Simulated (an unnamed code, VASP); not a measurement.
MnO2: VASP beside the unnamed code

```
Mn O
1.0
     4.39830    0.00000    0.00000
     0.00000    4.39830    0.00000
     0.00000    0.00000    2.87300
Mn O
2 4
Cartesian
  0.0000 0.0000 0.0000
  2.1991 2.1991 1.4365
  1.3421 1.3421 0.0000
  0.8570 3.5413 1.4365
  3.0562 3.0562 0.0000
  3.5413 0.8570 1.4365
```

Alike in both runs: task single point; functional PBE; k mesh 6 × 6 × 8; occupations gaussian, width 0.1 eV; collinear spin.

|  | VASP | unnamed code |
| --- | --- | --- |
| version | VASP 6.6.1 | unnamed code |
| potentials or method | VASP PAW PBE potentials, release 64 (Mn_pv, O) | scalar-relativistic, plane waves, PAW |
| plane-wave cutoff (eV) | 600 | 420 |
| valence electrons in the cell | 50 | 54 |

```csv
,VASP,unnamed code,unnamed code less VASP
gap on the k mesh at the Fermi level (eV),none,none,-
pressure (GPa),3.4,2.8,-0.66
"traceless stress, the component that is largest in VASP (GPa)",-0.44,-0.60,-0.168
rms of the force components (eV/Å),0.079,0.064,-0.0150
net moment per atom (μB),0.00,0.00,0.000
size of the moment on the site where the two differ most (μB),2.51,2.22,-0.288
```

Site moments also hang on the region over which each program counts them. Atom by atom the forces differ by 0.015 eV/Å (rms over components). A gap of «none» marks a metal or a gap that the smearing closes. With one functional, cell and mesh, what is left measures potentials, basis and numerics. VASP's potentials hold 50 valence electrons a cell and the unnamed code's 54, so a difference there can come from the potentials and not from the codes.

Time and hardware:

|  | VASP | unnamed code |
| --- | --- | --- |
| wall time | not given | 29 s |
| run on | 1 core | 1 thread |
| processor | virtual AMD Turin | Arm Neoverse V1 |
| launch command | `mpirun -np 1 vasp_std > vasp.out` | `dft run input.yaml --threads 1 --pin off --max-ram 3072MiB --backend cpu --events-out ev --progress --plain --runs-dir out` |

Each time is that of a single run on a shared host, so it is rough. A time includes anything else that the run computed. The unnamed code was a development build. These times show the scale of the cost.
